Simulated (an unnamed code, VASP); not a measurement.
**PtS2: VASP beside the unnamed code**

Contents of INCAR:

```
PREC = Accurate ; ENCUT = 520
EDIFF = 1E-6 ; ISMEAR = 0
SIGMA = 0.02 ; LREAL = F
LASPH = T ; NELM = 100
ALGO = Normal ; ISIF = 2
LWAVE = F ; LCHARG = F
LDIPOL = T ; IDIPOL = 3
DIPOL = 0.5 0.5 0.500 ; GGA = PE
IVDW = 12 ; NBANDS = 18
```

File KPOINTS:

```
regular mesh
0
Gamma
  9 9 1
```

Contents of POSCAR:

```
PtS2
1.0
    3.6360000000      0.0000000000      0.0000000000
   -1.8180000000      3.1488683682      0.0000000000
    0.0000000000      0.0000000000     30.8254864268
S Pt
2 1
Direct
    0.6666666667      0.3333333333      0.4611198350
    0.3333333333      0.6666666667      0.5388801650
    0.0000000000      0.0000000000      0.5000000000
```

Input for the unnamed code:

```yaml
crystal:
  lattice:
    - [3.636, 0.0, 0.0]
    - [-1.818, 3.1488683682, 0.0]
    - [0.0, 0.0, 30.8254864268]
  atoms:
    - { symbol: S, position: [0.6666666667, 0.3333333333, 0.461119835] }
    - { symbol: Pt, position: [0.0, 0.0, 0.5] }
    - { symbol: S, position: [0.3333333333, 0.6666666667, 0.538880165] }
  periodic: [true, true, false]
basis:
  ecutwfc: 420
kpoints:
  mp_grid: { grid: [9, 9, 1] }
hamiltonian:
  xc: pbe
  dispersion: d3bj
scf:
  occupations: { method: gaussian, width: 0.02 }
output:
  forces: true
  stress: true
  eigenvalues: true
  write_density: true
  write_potential: true
  elf: true
  volumetric_format: npy
```

Alike in both runs: task single point; functional PBE; dispersion D3(BJ); k mesh 9 × 9 × 1; occupations gaussian, width 0.02 eV; no spin polarisation.

```csv
,VASP,unnamed code
version,VASP 6.6.1,unnamed code
potentials or method,"VASP PAW PBE potentials, release 64 (S, Pt)","scalar-relativistic, plane waves, PAW"
plane-wave cutoff (eV),520,420
valence electrons in the cell,22,30
```

```csv
,VASP,unnamed code,unnamed code less VASP
gap on the k mesh at the Fermi level (eV),1.74,1.74,-0.004
least direct gap on the mesh (eV),1.77,1.77,-0.002
rms of the force components (eV/Å),0.066,0.050,-0.0160
```

VASP's potentials hold 22 valence electrons a cell and the unnamed code's 30, so a difference there can come from the potentials and not from the codes.

Neither program's run includes spin-orbit coupling.

Time and hardware:

|  | VASP | unnamed code |
| --- | --- | --- |
| wall time | not given | 7.4 s |
| run on | 1 core | 1 thread |
| processor | Intel Xeon Platinum 8559C (Emerald Rapids) | Arm Neoverse V1 |
| launch command | `mpirun -np 1 vasp_std > vasp.out` | `dft run input.yaml --threads 1 --pin off --max-ram 3072MiB --backend cpu --events-out ev --progress --plain --runs-dir out` |

Each time is that of a single run on a host shared with other jobs, which can slow it. A run may also have computed things that aren't shown. The unnamed code was a development build.
